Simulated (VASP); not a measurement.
Set up this calculation in VASP 6.6.1, as the native input.

```
Task                   : relaxation of cell and atoms
Functional             : r2SCAN
Potentials or basis    : VASP PAW PBE potentials, release 64 (Rh_pv)
Cutoff                 : 600 eV
k mesh                 : 7 × 7 × 2
Occupations            : methfessel-paxton, width 0.3 eV
Spin                   : no spin polarisation
Target pressure        : 10 GPa
Dipole correction      : no
Further INCAR settings : ALGO = Normal; EDIFF = 1e-06; IBRION = 2; EDIFFG = -0.01; NSW = 80; ISIF = 3
```

Rh:

```
CELL_PARAMETERS angstrom
2.69175 0.00000 0.00000
-1.34587 2.33112 0.00000
0.00000 0.00000 8.79807
ATOMIC_POSITIONS crystal
Rh 0.00000 0.00000 0.00000
Rh 0.33333 0.66667 0.25000
Rh 0.00000 0.00000 0.50000
Rh 0.66667 0.33333 0.75000
```

This isn't the form of Rh at room conditions, which is fcc.

The input as run:

POSCAR

```
Rh
1.0
    2.6917450000      0.0000000000      0.0000000000
   -1.3458720000      2.3311190000      0.0000000000
    0.0000000000      0.0000000000      8.7980700000
Rh
4
Direct
    0.0000000000      0.0000000000      0.0000000000
    0.3333333333      0.6666666667      0.2500000000
    0.0000000000      0.0000000000      0.5000000000
    0.6666666667      0.3333333333      0.7500000000
```

INCAR.step1

```
SYSTEM = Rh
ALGO     = Normal         ! electronic algorithm
EDIFF    = 1E-4           ! SCF threshold, eV
ENCUT    = 600            ! plane-wave cutoff, eV
GGA      = PE             ! functional
ISMEAR   = 1              ! smearing method
LASPH    = .TRUE.         ! aspherical terms in the spheres
LCHARG   = .FALSE.        ! write CHGCAR
LREAL    = .FALSE.        ! projectors in reciprocal space
LWAVE    = .TRUE.         ! write WAVECAR
NELM     = 80             ! most SCF steps
PREC     = Accurate       ! precision mode
SIGMA    = 0.3            ! smearing width, eV
```

INCAR.step2

```
SYSTEM = Rh
ALGO     = Normal         ! electronic algorithm
EDIFF    = 1E-6           ! SCF threshold, eV
EDIFFG   = -0.01          ! ionic threshold
ENCUT    = 600            ! plane-wave cutoff, eV
IBRION   = 2              ! ionic algorithm
ISIF     = 3              ! what is computed and relaxed
ISMEAR   = 1              ! smearing method
ISTART   = 1            
LASPH    = .TRUE.         ! aspherical terms in the spheres
LCHARG   = .FALSE.        ! write CHGCAR
LMIXTAU  = .TRUE.       
LREAL    = .FALSE.        ! projectors in reciprocal space
LWAVE    = .FALSE.        ! write WAVECAR
METAGGA  = R2SCAN         ! meta-GGA
NELM     = 80             ! most SCF steps
NSW      = 80             ! ionic steps
PREC     = Accurate       ! precision mode
PSTRESS  = 100.0        
SIGMA    = 0.3            ! smearing width, eV
```

KPOINTS

```
k-points
0
G
  7 7 2
  0 0 0
```

Potentials or basis: VASP PAW PBE potentials, release 64 (Rh_pv).

Run with:

```sh
$ cat potpaw_PBE.64/Rh_pv/POTCAR > POTCAR
$ cp INCAR.step1 INCAR
$ mpirun -np 1 vasp_std > vasp.out
$ cp INCAR.step2 INCAR
$ mpirun -np 1 vasp_std > vasp.out
```

Results of the run:

```yaml
Relaxed_volume: 13.33 Å³/atom
Relaxed_cell: a = 2.650 Å, b = 2.650 Å, c = 8.771 Å, α = 90.00°, β = 90.00°, γ = 120.00°
Space_group_after_relaxing_to_0.1_Å: P6_3/mmc (No. 194)
Energy_change_on_relaxing_the_run_minimises_the_enthalpy: +11.3 meV/atom
Ionic_steps: 6
Pressure_after_relaxing: 10.0 GPa
Band_gap_on_the_k_mesh: zero (bands 30 and 31 overlap by 1.88 eV)
```

Caveat: the k points lie up to 0.39 Å⁻¹ apart in the final cell, too coarse for converged energies and pressures of a metal; the cell is relaxed towards a set pressure, so the run minimises the enthalpy, not the energy; the highest band is partly filled, so the run has too few bands; the PAW data sets were made with another functional, which shifts forces and pressure a little.

It took 46 min on 1 thread of Intel Xeon 8259CL, on a shared host, peak memory 0.2 GiB.
